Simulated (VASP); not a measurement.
# BiIr (zincblende type) (F-43m) in VASP: a series of runs, part 2 of 2

VASP 6.6.1. Earlier steps stand in the parts before.

**3. Electric field gradients, PBE**

This run uses another cell than the first one, of 28.85 Å³/atom.

Contents of INCAR:

```
SYSTEM = BiIr
  ALGO = Normal
  EDIFF = 1E-8
  ENCUT = 520
  GGA = PE
  ISIF = 2
  ISMEAR = -1
  LASPH = .TRUE.
  LCHARG = .FALSE.
  LEFG = .TRUE.
  LREAL = .FALSE.
  LWAVE = .FALSE.
  NBANDS = 19
  NELM = 80
  PREC = Accurate
  SIGMA = 0.03
```

Contents of KPOINTS:

```
k-points
0
G
  11 11 11
  0 0 0
```

Contents of POSCAR:

```
BiIr
1.0
    0.0000000000      3.0671228048      3.0671228048
    3.0671228048      0.0000000000      3.0671228048
    3.0671228048      3.0671228048      0.0000000000
Ir Bi
1 1
Direct
    0.0000000000      0.0000000000      0.0000000000
    0.2500000000      0.2500000000      0.2500000000
```

Potentials or basis: VASP PAW PBE potentials, release 64 (Ir, Bi_d).

On the command line:

```bash
> cat potpaw_PBE.64/Ir/POTCAR potpaw_PBE.64/Bi_d/POTCAR > POTCAR
> mpirun -np 1 vasp_std > vasp.out
```

OUTCAR:

```text
SYSTEM = BiIr
   EDIFF = 1E-8
   ENCUT = 520
   GGA = PE
   ISIF = 2
   ISMEAR = -1
   LASPH = .TRUE.
   LREAL = .FALSE.
   NELM = 80
   PREC = Accurate

 ion  position               nearest neighbor table
   1  0.000  0.000  0.000-   2 2.66   2 2.66   2 2.66   2 2.66
   2  0.250  0.250  0.250-   1 2.66   1 2.66   1 2.66   1 2.66

  LATTYP: Found a face centered cubic cell.
 ALAT       =     6.1342456096

  Lattice vectors:

 A1 = (   0.0000000000,   3.0671228048,   3.0671228048)
 A2 = (   3.0671228048,   0.0000000000,   3.0671228048)
 A3 = (   3.0671228048,   3.0671228048,   0.0000000000)

Analysis of symmetry for initial positions (statically):
=====================================================================
 Subroutine PRICEL returns:
 Original cell was already a primitive cell.

 Routine SETGRP: Setting up the symmetry group for a
 face centered cubic supercell.

 Subroutine GETGRP returns: Found 24 space group operations
 (whereof 24 operations were pure point group operations)
 out of a pool of 48 trial point group operations.

The static configuration has the point symmetry T_d .

Analysis of symmetry for dynamics (positions and initial velocities):
=====================================================================
 Subroutine PRICEL returns:
 Original cell was already a primitive cell.

 Routine SETGRP: Setting up the symmetry group for a
 face centered cubic supercell.

 Subroutine GETGRP returns: Found 24 space group operations
 (whereof 24 operations were pure point group operations)
 out of a pool of 48 trial point group operations.

The dynamic configuration has the point symmetry T_d .

[... 146 lines left out ...]

 val. band max:        5.2245618022   @ k =  -0.4545   0.4545   0.0000
 cond. band min:       5.2700947225   @ k =  -0.4545   0.3636   0.1818
 fundamental gap:      0.0455329203
 Fermi energy:         5.2315382654

 k-point     1 :       0.0000    0.0000    0.0000
  band No.  band energies     occupation
      1     -17.3628      2.00000
      2     -17.3628      2.00000
      3     -17.3628      2.00000
      4     -17.3191      2.00000
      5     -17.3191      2.00000
      6      -6.7226      2.00000
[... 505 lines left out ...]
      6      -6.1428      2.00000
[... 11 lines left out ...]
     18      13.1101      0.00000
     19      15.4271      0.00000

 [... further k-points ...]
[... 5 lines left out ...]
  --------------------------------------------------------------------------------------
  -------------------------------------------------------------------------------------
  Total        0.0225575      0.0225575      0.0225575      0.0000000      0.0000000     -0.0000000
  in kB        0.6262926      0.6262926      0.6262926      0.0000000      0.0000000     -0.0000000
  external PRESSURE =       0.6262926 kB  Pullay stress =       0.0000000 kB

 VOLUME and BASIS-vectors are now :
 -----------------------------------------------------------------------------
  energy-cutoff  :      520.00
  volume of cell :       57.71
      direct lattice vectors                 reciprocal lattice vectors
     0.000000000  3.067122805  3.067122805    -0.163019231  0.163019231  0.163019231
     3.067122805  0.000000000  3.067122805     0.163019231 -0.163019231  0.163019231
     3.067122805  3.067122805  0.000000000     0.163019231  0.163019231 -0.163019231

 POSITION                                       TOTAL-FORCE (eV/Angst)
 -----------------------------------------------------------------------------------
      0.00000      0.00000      0.00000        -0.000000      0.000000      0.000000
      1.53356      1.53356      1.53356         0.000000     -0.000000      0.000000
 -----------------------------------------------------------------------------------
    total drift:                                0.000000      0.000000      0.000000

  FREE ENERGIE OF THE ION-ELECTRON SYSTEM (eV)
  ---------------------------------------------------
  free  energy   TOTEN  =       -11.4427451653 eV

  energy  without entropy=      -11.4381969698  energy(sigma->0) =      -11.44047107

 Electric field gradients (V/A^2)
---------------------------------------------------------------------
 ion       V_xx      V_yy      V_zz      V_xy      V_xz      V_yz
---------------------------------------------------------------------
   1      -0.000    -0.000     0.000     0.000     0.000     0.000
   2       0.000     0.000     0.000    -0.001    -0.001    -0.001
---------------------------------------------------------------------

 Electric field gradients after diagonalization (V/A^2)
 (convention: |V_zz| > |V_xx| > |V_yy|)
----------------------------------------------------------------------
 ion       V_xx      V_yy      V_zz     asymmetry (V_yy - V_xx)/ V_zz
----------------------------------------------------------------------
   1      -0.000    -0.000     0.000       0.000
   2       0.001     0.001    -0.002       0.000
----------------------------------------------------------------------

           NMR quadrupolar parameters

 Cq : quadrupolar parameter    Cq=e*Q*V_zz/h
 eta: asymmetry parameters     (V_yy - V_xx)/ V_zz
 Q  : nuclear electric quadrupole moment in mb (millibarn)
----------------------------------------------------------------------
 ion       Cq(MHz)       eta       Q (mb)
----------------------------------------------------------------------
   1       0.000       0.000       1.000
   2      -0.000       0.000       1.000
----------------------------------------------------------------------
```

OSZICAR:

```text
N       E                     dE             d eps       ncg     rms          rms(c)
DAV:   1     0.232799275744E+03    0.23280E+03   -0.12100E+04  2128   0.140E+03
DAV:   2     0.570459934517E+01   -0.22709E+03   -0.21881E+03  2128   0.395E+02
DAV:   3    -0.110714821497E+02   -0.16776E+02   -0.16641E+02  2502   0.119E+02
DAV:   4    -0.115313286038E+02   -0.45985E+00   -0.45954E+00  2524   0.202E+01
DAV:   5    -0.115490302918E+02   -0.17702E-01   -0.17701E-01  2926   0.376E+00    0.544E+00
DAV:   6    -0.114750441698E+02    0.73986E-01   -0.14844E-01  2581   0.391E+00    0.263E+00
DAV:   7    -0.114492962171E+02    0.25748E-01   -0.71103E-02  2929   0.246E+00    0.128E+00
DAV:   8    -0.114425671064E+02    0.67291E-02   -0.31430E-02  2368   0.160E+00    0.152E-01
DAV:   9    -0.114426599786E+02   -0.92872E-04   -0.20259E-03  2624   0.512E-01    0.497E-02
DAV:  10    -0.114427258747E+02   -0.65896E-04   -0.12014E-04  2368   0.114E-01    0.193E-02
DAV:  11    -0.114427443396E+02   -0.18465E-04   -0.19890E-05  2272   0.347E-02    0.311E-03
DAV:  12    -0.114427449703E+02   -0.63073E-06   -0.11647E-06  2564   0.737E-03    0.214E-03
DAV:  13    -0.114427451666E+02   -0.19626E-06   -0.38747E-07  2257   0.337E-03    0.432E-04
DAV:  14    -0.114427451653E+02    0.12224E-08   -0.15585E-08  2637   0.121E-03
   1 F= -.11442745E+02 E0= -.11440471E+02  d E =-.454820E-02
```

Run time: 29 s. Hardware: 1 thread of Intel Xeon 8481C, shared host; peak memory 0.22 GiB.

What came out:

```
Free energy                             : -11.4427 eV
Pressure                                : 0.1 GPa
Band gap on the k mesh                  : zero (bands 12 and 13 overlap by 2.86 eV)
Largest electric field gradient by atom : under 0.05 V/Å² on every atom
```

Caveat: spin-orbit coupling is left out, which moves the levels of the heavy elements.

**4. Electric field gradients, PBE (30.58 Å³/atom)**

This run uses another cell than the first one, of 30.58 Å³/atom.

Contents of INCAR:

```
ALGO = Normal ; EDIFF = 1E-8
ENCUT = 400 ; GGA = PE
GGA_COMPAT = F ; ISIF = 2
ISMEAR = -1 ; LASPH = T
LCHARG = F ; LEFG = T
LREAL = F ; LWAVE = F
NBANDS = 19 ; NELM = 120
PREC = Accurate ; SIGMA = 0.03
```

Contents of KPOINTS:

```
k-points
0
Gamma
  11 11 11
```

Contents of POSCAR:

```
BiIr
1.0
    0.0000000000      3.1272777397      3.1272777397
    3.1272777397      0.0000000000      3.1272777397
    3.1272777397      3.1272777397      0.0000000000
Ir Bi
1 1
Direct
    0.0000000000      0.0000000000      0.0000000000
    0.2500000000      0.2500000000      0.2500000000
```

Potentials or basis: VASP PAW PBE potentials, release 64 (Ir, Bi_d).

On the command line:

```bash
> cat potpaw_PBE.64/Ir/POTCAR potpaw_PBE.64/Bi_d/POTCAR > POTCAR
> mpirun -np 1 vasp_std > vasp.out
```

OUTCAR:

```text
EDIFF = 1E-8
   ENCUT = 400
   GGA = PE
   ISIF = 2
   ISMEAR = -1
   LASPH = T
   LREAL = F
   NELM = 120
   PREC = Accurate

 ion  position               nearest neighbor table
   1  0.000  0.000  0.000-   2 2.71   2 2.71   2 2.71   2 2.71
   2  0.250  0.250  0.250-   1 2.71   1 2.71   1 2.71   1 2.71

  LATTYP: Found a face centered cubic cell.
 ALAT       =     6.2545554794

  Lattice vectors:

 A1 = (   0.0000000000,   3.1272777397,   3.1272777397)
 A2 = (   3.1272777397,   0.0000000000,   3.1272777397)
 A3 = (   3.1272777397,   3.1272777397,   0.0000000000)

Analysis of symmetry for initial positions (statically):
=====================================================================
 Subroutine PRICEL returns:
 Original cell was already a primitive cell.

 Routine SETGRP: Setting up the symmetry group for a
 face centered cubic supercell.

 Subroutine GETGRP returns: Found 24 space group operations
[... 715 lines left out ...]
  volume of cell :       61.17
      direct lattice vectors                 reciprocal lattice vectors
     0.000000000  3.127277740  3.127277740    -0.159883465  0.159883465  0.159883465
     3.127277740  0.000000000  3.127277740     0.159883465 -0.159883465  0.159883465
     3.127277740  3.127277740  0.000000000     0.159883465  0.159883465 -0.159883465

 POSITION                                       TOTAL-FORCE (eV/Angst)
 -----------------------------------------------------------------------------------
      0.00000      0.00000      0.00000         0.000000      0.000000      0.000000
      1.56364      1.56364      1.56364        -0.000000     -0.000000     -0.000000
 -----------------------------------------------------------------------------------
    total drift:                               -0.000000     -0.000000     -0.000000

  FREE ENERGIE OF THE ION-ELECTRON SYSTEM (eV)
  ---------------------------------------------------
  free  energy   TOTEN  =       -11.3958922105 eV

  energy  without entropy=      -11.3917599876  energy(sigma->0) =      -11.39382610

 Electric field gradients (V/A^2)
---------------------------------------------------------------------
 ion       V_xx      V_yy      V_zz      V_xy      V_xz      V_yz
---------------------------------------------------------------------
   1      -0.000     0.000    -0.000    -0.000    -0.000    -0.000
   2       0.000     0.000    -0.000     0.002     0.002     0.002
---------------------------------------------------------------------

 Electric field gradients after diagonalization (V/A^2)
 (convention: |V_zz| > |V_xx| > |V_yy|)
----------------------------------------------------------------------
 ion       V_xx      V_yy      V_zz     asymmetry (V_yy - V_xx)/ V_zz
----------------------------------------------------------------------
   1       0.000     0.000    -0.001       0.000
   2      -0.002    -0.002     0.005       0.000
----------------------------------------------------------------------

           NMR quadrupolar parameters

 Cq : quadrupolar parameter    Cq=e*Q*V_zz/h
 eta: asymmetry parameters     (V_yy - V_xx)/ V_zz
 Q  : nuclear electric quadrupole moment in mb (millibarn)
----------------------------------------------------------------------
 ion       Cq(MHz)       eta       Q (mb)
----------------------------------------------------------------------
   1      -0.000       0.000       1.000
   2       0.000       0.000       1.000
----------------------------------------------------------------------
```

OSZICAR:

```text
N       E                     dE             d eps       ncg     rms          rms(c)
DAV:   1     0.205735249710E+03    0.20574E+03   -0.10492E+04  2139   0.114E+03
DAV:   2     0.364113071257E+01   -0.20209E+03   -0.19548E+03  2134   0.344E+02
DAV:   3    -0.111033324587E+02   -0.14744E+02   -0.14648E+02  2517   0.108E+02
DAV:   4    -0.114848236432E+02   -0.38149E+00   -0.38128E+00  2552   0.183E+01
DAV:   5    -0.114976210866E+02   -0.12797E-01   -0.12797E-01  2827   0.304E+00    0.467E+00
DAV:   6    -0.114263722702E+02    0.71249E-01   -0.17650E-01  2524   0.404E+00    0.220E+00
DAV:   7    -0.114038915462E+02    0.22481E-01   -0.85509E-02  2965   0.245E+00    0.127E+00
DAV:   8    -0.113957186311E+02    0.81729E-02   -0.39562E-02  2356   0.172E+00    0.166E-01
DAV:   9    -0.113958052707E+02   -0.86640E-04   -0.25045E-03  2572   0.564E-01    0.525E-02
DAV:  10    -0.113958655140E+02   -0.60243E-04   -0.13495E-04  2391   0.125E-01    0.207E-02
DAV:  11    -0.113958906933E+02   -0.25179E-04   -0.25244E-05  2266   0.355E-02    0.353E-03
DAV:  12    -0.113958918241E+02   -0.11308E-05   -0.14674E-06  2574   0.863E-03    0.235E-03
DAV:  13    -0.113958921955E+02   -0.37143E-06   -0.56800E-07  2251   0.385E-03    0.508E-04
DAV:  14    -0.113958921783E+02    0.17150E-07   -0.20546E-08  2667   0.142E-03    0.264E-04
DAV:  15    -0.113958922079E+02   -0.29552E-07   -0.15093E-09  1458   0.436E-04    0.292E-05
DAV:  16    -0.113958922105E+02   -0.26248E-08   -0.25618E-10  1211   0.147E-04
   1 F= -.11395892E+02 E0= -.11393826E+02  d E =-.413222E-02
```

It took 51 s on 1 thread of Intel Xeon 8481C, shared host; peak memory 0.2 GiB.

Results:

- Free energy: -11.3959 eV
- Pressure: -4.2 GPa
- Band gap on the k mesh: zero (bands 12 and 13 overlap by 2.51 eV)
- Largest electric field gradient by atom: under 0.05 V/Å² on every atom

Caveat: the cell stands under tension; spin-orbit coupling is left out, which moves the levels of the heavy elements.

**5. The runs side by side**

```csv
cell,cutoff (eV),gap on the mesh (eV),pressure (GPa)
"a = 4.250 Å, angles 60.0°, 2 atoms",520,none,6.2
"a = 4.338 Å, angles 60.0°, 2 atoms",520,none,0.1
"a = 4.423 Å, angles 60.0°, 2 atoms",400,none,-4.2
```

Alike in all rows: task electric field gradients; level PBE; potentials or basis VASP PAW PBE potentials, release 64 (Ir, Bi_d); no spin polarisation; k mesh 11 × 11 × 11; smearing fermi-dirac 0.03 eV.

Caveats: spin-orbit coupling is left out, which moves the levels of the heavy elements; the cell stands under pressure (at least some runs); the cell stands under tension (at least some runs).

Absolute energies hang on the potentials; compare differences alone.

The gap in the log of VASP goes by the Fermi energy; the results here count the filled bands.